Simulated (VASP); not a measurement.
# BAs (F-43m) in VASP: G0W0 quasiparticle levels with LDA

Aim: the G0W0 quasiparticle levels of BAs with LDA.

Program: VASP 6.6.1. These are calculated values, not measurements. Logs are shortened: lines on timing, memory, paths and dates and some standing lists are left out, and cuts for length are marked.

## Step 1: The cell of the first run

The structure is cubic, space group F-43m (No. 216). The conventional cell has a = 4.784 Å, b = 4.784 Å, c = 4.784 Å, α = 90.00°, β = 90.00°, γ = 90.00°. B (site symmetry -43m) has 4 As at 2.07 Å within 2.7 Å. As (site symmetry -43m) has 4 B at 2.07 Å within 2.7 Å.

## Step 2: G0W0 quasiparticle levels, LDA

POSCAR

```
BAs
1.0
    0.0000000000      2.3918698977      2.3918698977
    2.3918698977      0.0000000000      2.3918698977
    2.3918698977      2.3918698977      0.0000000000
B As
1 1
Direct
    0.0000000000      0.0000000000      0.0000000000
    0.2500000000      0.2500000000      0.2500000000
```

INCAR.step1

```
SYSTEM = BAs
PREC = Accurate
ENCUT = 500
EDIFF = 1E-8
ISMEAR = 0
SIGMA = 0.01
LREAL = .False.
LASPH = .True.
NELM = 80
ALGO = Normal
LWAVE = .True.
LCHARG = .False.
GGA = CA
```

INCAR.step2

```
SYSTEM = BAs
PREC = Accurate
ENCUT = 500
EDIFF = 1E-8
ISMEAR = 0
SIGMA = 0.01
LREAL = .False.
LASPH = .True.
NELM = 1
ALGO = Exact
LWAVE = .True.
LCHARG = .False.
GGA = CA
NBANDS = 75
LOPTICS = .True.
ISTART = 1
```

INCAR.step3

```
SYSTEM = BAs
PREC = Accurate
ENCUT = 500
EDIFF = 1E-8
ISMEAR = 0
SIGMA = 0.01
LREAL = .False.
LASPH = .True.
ALGO = EVGW0
LWAVE = .False.
LCHARG = .False.
GGA = CA
NELMGW = 1
NBANDS = 75
ENCUTGW = 60
NOMEGA = 48
PRECFOCK = Fast
ISTART = 1
NBANDSGW = 12
```

KPOINTS

```
Automatic mesh
0
Gamma
  4 4 4
  0 0 0
```

Potentials or basis: VASP PAW LDA potentials, release 64 (B_GW, As_GW).

Started as:

```console
cat potpaw_LDA.64/B_GW/POTCAR potpaw_LDA.64/As_GW/POTCAR > POTCAR
cp INCAR.step1 INCAR
mpirun -np 1 vasp_std > vasp.out
cp INCAR.step2 INCAR
mpirun -np 1 vasp_std > vasp.out
cp INCAR.step3 INCAR
mpirun -np 1 vasp_std > vasp.out
```

OUTCAR:

```text
SYSTEM = BAs
   PREC = Accurate
   ENCUT = 500
   EDIFF = 1E-8
   ISMEAR = 0
   LREAL = .False.
   LASPH = .True.
   GGA = CA
   NELMGW = 1
   ENCUTGW = 60
   PRECFOCK = Fast
   ISTART = 1

 ion  position               nearest neighbor table
   1  0.000  0.000  0.000-   2 2.07   2 2.07   2 2.07   2 2.07
   2  0.250  0.250  0.250-   1 2.07   1 2.07   1 2.07   1 2.07

  LATTYP: Found a face centered cubic cell.
 ALAT       =     4.7837397954

  Lattice vectors:

 A1 = (   0.0000000000,   2.3918698977,   2.3918698977)
 A2 = (   2.3918698977,   0.0000000000,   2.3918698977)
 A3 = (   2.3918698977,   2.3918698977,   0.0000000000)

Analysis of symmetry for initial positions (statically):
=====================================================================
 Subroutine PRICEL returns:
 Original cell was already a primitive cell.

 Routine SETGRP: Setting up the symmetry group for a
 face centered cubic supercell.

 Subroutine GETGRP returns: Found 24 space group operations
 (whereof 24 operations were pure point group operations)
 out of a pool of 48 trial point group operations.

The static configuration has the point symmetry T_d .

Analysis of symmetry for dynamics (positions and initial velocities):
=====================================================================
 Subroutine PRICEL returns:
 Original cell was already a primitive cell.

 Routine SETGRP: Setting up the symmetry group for a
 face centered cubic supercell.

 Subroutine GETGRP returns: Found 24 space group operations
 (whereof 24 operations were pure point group operations)
 out of a pool of 48 trial point group operations.

The dynamic configuration has the point symmetry T_d .

 Subroutine INISYM returns: Found 24 space group operations
 (whereof 24 operations are pure point group operations),
 and found     1 'primitive' translations

----------------------------------------------------------------------------------------

                                     Primitive cell
[... 73 lines left out ...]
   NELM   =     60;   NELMIN=  2; NELMDL=  0     # of ELM steps
   EDIFF  = 0.1E-07   stopping-criterion for ELM
   LREAL  =      F    real-space projection
   EDIFFG = 0.1E-06   stopping-criterion for IOM
   NSW    =      0    number of steps for IOM
   IBRION =     -1    ionic relax: 0-MD 1-quasi-New 2-CG
   NFREE  =      0    steps in history (QN), initial steepest desc. (CG)
   ISIF   =      0    stress and relaxation
   ISYM   =      3    0-nonsym 1-usesym 2-fastsym
   POTIM  = 0.5000    time-step for ionic-motion
   TEBEG  =    0.0;   TEEND  =   0.0 temperature during run
   PSTRESS=    0.0 pullay stress
   NELECT =       8.0000    total number of electrons
   NUPDOWN=      -1.0000    fix difference up-down
   EMIN   =  10.00;   EMAX   =-10.00  energy-range for DOS
   EFERMI =   0.00;   METHOD = LEGACY
   ISMEAR =     0;   SIGMA  =   0.01  broadening in eV -4-tet -1-fermi 0-gaus
   EFERMI_NEDOS =   21; number of points for ismear=-14 and -15
   IALGO  =     38    algorithm
   IMIX   =      4    mixing-type and parameters
     AMIX     =   0.40;   BMIX     =  1.00
     AMIX_MAG =   1.60;   BMIX_MAG =  1.00
  volume/ion in A,a.u.               =      13.68        92.34
  Fermi-wavevector in a.u.,A,eV,Ry     =   1.086486  2.053160 16.061008  1.180451
  Thomas-Fermi vector in A             =   2.222623
   LORBIT       =      0    0 simple, 1 ext, 2 COOP (PROOUT), +10 PAW based schemes
   GGA     = CA    functional components
   LHFCALC =     T    Hartree Fock is set to
   PRECFOCK=fast      Normal, Fast or Accurate (Low or Medium for compatibility)
   ENCUT4O =  -1.0   cutoff for four orbital integrals eV
   NKREDX  =     1    reduce k-point grid by
   NKREDY  =     1    reduce k-point grid by
   NKREDZ  =     1    reduce k-point grid by
   AEXX    =    1.0000 exact exchange contribution
   HFSCREEN=    0.0000 screening length (either q_TF or 0.3 A-1)
   HFSCREENC=   0.0000 screening length for correlation (either q_TF or 0.3 A-1)
   ENCUTFOCK=  -1.0 apply spherical cutoff to Coloumb kernel
   IVDW    =     0    specifies the selected vdW correction
   LEPSILON=     F    determine dielectric tensor
   LRPA    =     F    only Hartree local field effects (RPA)
   LRPAFORCE           =     F    calculate RPA forces
   ENCUTGW             =  60.0    cutoff for response function in eV
   ENCUTGWSOFT         =  48.0    soft cutoff for Coulomb kernel in GW response function in eV
   ENCUTLF             =  -1.0    cutoff for local field effects
   NELMGW              =     1    number of iterations in solving QP/BSE equation
   NELMHF              =     1    number of iterations in the inner HF iteration
   NKREDLFX            =     1    NKREDLFY  =   1   NKREDLFZ  =   1
 non-spin polarized calculation
 Gauss-broadening in eV      SIGMA  =   0.01
  energy-cutoff  :      500.00
  volume of cell :       27.37
 maximum number of plane-waves:       725
 NGX is ok and might be reduce to    28
  NGX = 14; NGY = 14; NGZ = 14
   NGX = 13   NGY = 13   NGZ = 13
 maximum number of plane-waves:        34
 NGX is ok and might be reduce to    10

 QP shifts <psi_nk| G(iteration)W_0 |psi_nk>: iteration 1
 for sc-GW calculations column KS-energies equals QP-energies in previous step
 and V_xc(KS)=  KS-energies - (<T + V_ion + V_H > + <T+V_H+V_ion>^1  + <V_x>^1)

 k-point   1 :       0.0000    0.0000    0.0000
  band No.  KS-energies  QP-energies   sigma(KS)   V_xc(KS)     V^pw_x(r,r')   Z            occupation Imag(sigma)

      1      -9.1690      -9.5099     -12.3428     -11.8700     -19.5432       0.7212       2.0000       1.2957
      2       6.1859       6.2778     -12.6989     -12.8147     -14.2652       0.7935       2.0000       0.0807
      3       6.1859       6.2778     -12.6989     -12.8147     -14.2652       0.7935       2.0000       0.0807
      4       6.1859       6.2778     -12.6989     -12.8147     -14.2652       0.7935       2.0000       0.0807
      5       9.4134      10.1588     -10.7146     -11.6613      -6.5799       0.7874       0.0000      -0.0846
      6       9.4134      10.1588     -10.7146     -11.6613      -6.5799       0.7874       0.0000      -0.0846
      7       9.4134      10.1588     -10.7146     -11.6613      -6.5799       0.7874       0.0000      -0.0846
      8      10.8073      11.8310     -11.4262     -12.7671      -6.4307       0.7634       0.0000      -0.1267
      9      15.4827      15.8832      -8.8991      -9.4077      -3.0698       0.7874       0.0000      -0.3093
     10      19.1758      19.5196     -10.1054     -10.5465      -4.3374       0.7795       0.0000      -0.3549
     11      19.1758      19.5196     -10.1054     -10.5465      -4.3374       0.7795       0.0000      -0.3549
     12      20.3865      20.7631      -8.8830      -9.3630      -2.4937       0.7846       0.0000      -0.5371
[... 100 lines left out ...]
      1      -4.8888      -4.8737     -12.6407     -12.6613     -18.2848       0.7348       2.0000       0.6639
      2      -1.7376      -2.1223     -12.7048     -12.1780     -17.4354       0.7301       2.0000       0.3970
      3       0.6847       0.4570     -11.6658     -11.3669     -14.6413       0.7621       2.0000       0.1749
      4       0.9821       0.7564     -11.7374     -11.4417     -14.6185       0.7632       2.0000       0.1639
      5      11.3420      11.8977     -10.2016     -10.9148      -5.3033       0.7792       0.0000      -0.1269
      6      12.0124      13.0088     -10.9597     -12.2669      -5.6382       0.7622       0.0000      -0.1595
      7      12.8414      13.3377      -9.7714     -10.4003      -4.9083       0.7891       0.0000      -0.1517
      8      13.1788      13.8658     -10.7452     -11.6433      -5.3636       0.7650       0.0000      -0.1997
      9      18.2726      19.1607     -11.0059     -12.2023      -4.2170       0.7423       0.0000      -0.4885
     10      21.5157      22.4001     -10.9866     -12.1569      -4.1979       0.7557       0.0000      -0.7229
     11      21.7197      22.2621     -10.1022     -10.8177      -3.3045       0.7582       0.0000      -0.6465
     12      24.9391      25.6453     -10.2701     -11.1963      -3.4011       0.7624       0.0000      -0.9258
```

Wall time 43 s (1 thread of Intel Xeon 8259CL, shared host); peak memory 0.23 GiB.

What came out:

```yaml
Quasiparticle_gap: 1.72 eV
Least_direct_quasiparticle_gap: 3.88 eV
Band_gap_of_the_starting_levels_on_the_mesh: 1.32 eV
Least_direct_gap_of_the_starting_levels_on_the_mesh: 3.23 eV
```

Caveat: the k points lie up to 0.57 Å⁻¹ apart; bands, screening cutoff and mesh are small and nothing is extrapolated, so the quasiparticle values aren't converged.
